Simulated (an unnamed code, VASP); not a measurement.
Si in VASP and in the unnamed code

Contents of INCAR:

```
SYSTEM = Si
PREC = Accurate
ENCUT = 520
EDIFF = 1E-7
ISMEAR = 0
SIGMA = 0.15
LREAL = .FALSE.
LASPH = .TRUE.
NELM = 80
ALGO = Normal
ISIF = 2
LWAVE = .FALSE.
LCHARG = .FALSE.
GGA = CA
NBANDS = 16
```

Contents of KPOINTS:

```
regular mesh
0
G
  26 26 6
  0 0 0
```

The input POSCAR:

```
Si
1.0
   -2.6084914272      0.0000000000      0.0000000000
   -1.3042457136     -2.2590198415      0.0000000000
   -1.3041152890     -0.7529313132      9.8830448238
Si
4
Direct
   -0.2916375000     -0.2916375000      0.8750000000
   -0.0416625000     -0.0416625000      0.1250000000
   -0.1249875000     -0.1249875000      0.3750000000
   -0.2083125000     -0.2083125000      0.6250000000
```

Input for the unnamed code:

```yaml
crystal:
  lattice:
    - [-2.6084914272, 0.0, 0.0]
    - [-1.3042457136, -2.2590198415, 0.0]
    - [-1.304115289, -0.7529313132, 9.8830448238]
  atoms:
    - { symbol: Si, position: [-0.2916375, -0.2916375, 0.875] }
    - { symbol: Si, position: [-0.0416625, -0.0416625, 0.125] }
    - { symbol: Si, position: [-0.1249875, -0.1249875, 0.375] }
    - { symbol: Si, position: [-0.2083125, -0.2083125, 0.625] }
basis:
  ecutwfc: 420
kpoints:
  mp_grid: { grid: [26, 26, 6] }
hamiltonian:
  xc: lda
scf:
  occupations: { method: gaussian, width: 0.15 }
output:
  forces: true
  stress: true
  eigenvalues: true
```

Alike in both runs: task single point; functional LDA; k mesh 26 × 26 × 6; occupations gaussian, width 0.15 eV; no spin polarisation.

|  | VASP | unnamed code |
| --- | --- | --- |
| version | VASP 6.6.1 | unnamed code |
| potentials or method | VASP PAW LDA potentials, release 64 (Si) | scalar-relativistic, plane waves, PAW |
| plane-wave cutoff (eV) | 520 | 420 |
| valence electrons in the cell | 16 | 16 |

The unnamed code gave:

- gap on the k mesh at the Fermi level (eV): none
- pressure (GPa): -0.9
- traceless stress, the component that is largest in VASP (GPa): -0.79
- rms of the force components (eV/Å): 0.045

Question: Estimate VASP's values.

Answer: gap on the k mesh at the Fermi level (eV): none; pressure (GPa): -0.9; traceless stress, the component that is largest in VASP (GPa): -0.78; rms of the force components (eV/Å): 0.047.

LDA's correlation is that of Perdew and Zunger in VASP and of Perdew and Wang (1992) in the unnamed code. Atom by atom the forces differ by 0.002 eV/Å (rms over components). A gap of «none» marks a metal or a gap that the smearing closes.

How long it took:

- unnamed code: 30 s of wall time on 2 threads of an Intel Xeon Platinum 8259CL (Skylake/Cascade Lake), started by `dft run input.yaml --threads 2 --pin off --max-ram 5120MiB --backend cpu --events-out ev --progress --plain --runs-dir out`.

Each run was timed once on a host shared with other jobs, which can slow it. A time includes anything else that the run computed. The unnamed code was a development build.
